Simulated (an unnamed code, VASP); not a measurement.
## Two plane-wave programs on P

```
P
1.0
     3.27281    0.00000    0.00000
    -1.63641    2.83434    0.00000
     0.00000    0.00000   26.15188
P
2
Direct
  0.33333 0.66667 0.32411
  0.66667 0.33333 0.37090
```

Alike in both runs: task single point; functional PBE; k mesh 12 × 12 × 1; occupations fermi-dirac, width 0.02 eV; no spin polarisation.

|  | VASP | unnamed code |
| --- | --- | --- |
| version | VASP 6.6.1 | unnamed code |
| potentials or method | VASP PAW PBE potentials, release 64 (P) | plane waves, PAW |
| plane-wave cutoff (eV) | 520 | 420 |
| valence electrons in the cell | 10 | 10 |

The unnamed code gave:

```
gap on the k mesh at the Fermi level (eV) : 1.87
rms of the force components (eV/Å)        : 0.184
```

Q: Estimate VASP's values.

A: gap on the k mesh at the Fermi level (eV): 1.92; rms of the force components (eV/Å): 0.132.

Atom by atom the forces differ by 0.052 eV/Å (rms over components).

Cost of the runs:

|  | VASP | unnamed code |
| --- | --- | --- |
| wall time | not given | 1.8 s |
| run on | 1 core | 2 threads |
| processor | Intel Xeon 6975P-C (Granite Rapids) | AMD EPYC 7R13 (Zen 3) |
| launch command | `mpirun -np 1 vasp_std > vasp.out` | `dft run input.yaml --threads 2 --pin off --max-ram 20275MiB --backend cpu --events-out ev --progress --plain --runs-dir out` |

Each run was timed once on a host shared with other jobs, which can slow it. A time includes anything else that the run computed. The unnamed code was a development build.
